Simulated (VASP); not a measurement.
Input of a VASP 6.6.1 run:

The input INCAR:

```
SYSTEM = Y
  ALGO = Normal
  EDIFF = 1E-6
  ENCUT = 520
  GGA = PS
  ISIF = 2
  ISMEAR = -1
  LASPH = .TRUE.
  LCHARG = .TRUE.
  LELF = .TRUE.
  LREAL = .FALSE.
  LVHAR = .TRUE.
  LWAVE = .FALSE.
  NBANDS = 18
  NELM = 80
  PREC = Accurate
  SIGMA = 0.05
```

Contents of KPOINTS:

```
k-points
0
G
  8 8 5
  0 0 0
```

File POSCAR:

```
Y
1.0
    3.6715556708      0.0000000000      0.0000000000
   -1.8357778354      3.1796604824      0.0000000000
    0.0000000000      0.0000000000      5.7685520994
Y
2
Direct
    0.6666666667      0.3333333333      0.7500000000
    0.3333333333      0.6666666667      0.2500000000
```

Potentials or basis: VASP PAW PBE potentials, release 64 (Y_sv).

Run with:

```console
$ cat potpaw_PBE.64/Y_sv/POTCAR > POTCAR
$ mpirun -np 1 vasp_std > vasp.out
```

Task: Estimate the band gap on the k mesh.

Result: Zero (bands 11 and 12 overlap by 1.28 eV).

Task: Predict the pressure.

Result: -2.8 GPa.

Stress tensor (GPa, compression positive):
```
-2.66  0.00  0.00
 0.00 -2.66  0.00
 0.00  0.00 -3.13
```

Caveat: the PAW data sets were made with another functional, which shifts forces and pressure a little.

The PBEsol single point behind this (2 atoms in its input) took 27 s of wall time on one MPI rank of Intel Xeon Platinum 8488C (Sapphire Rapids). The host was shared with other jobs.
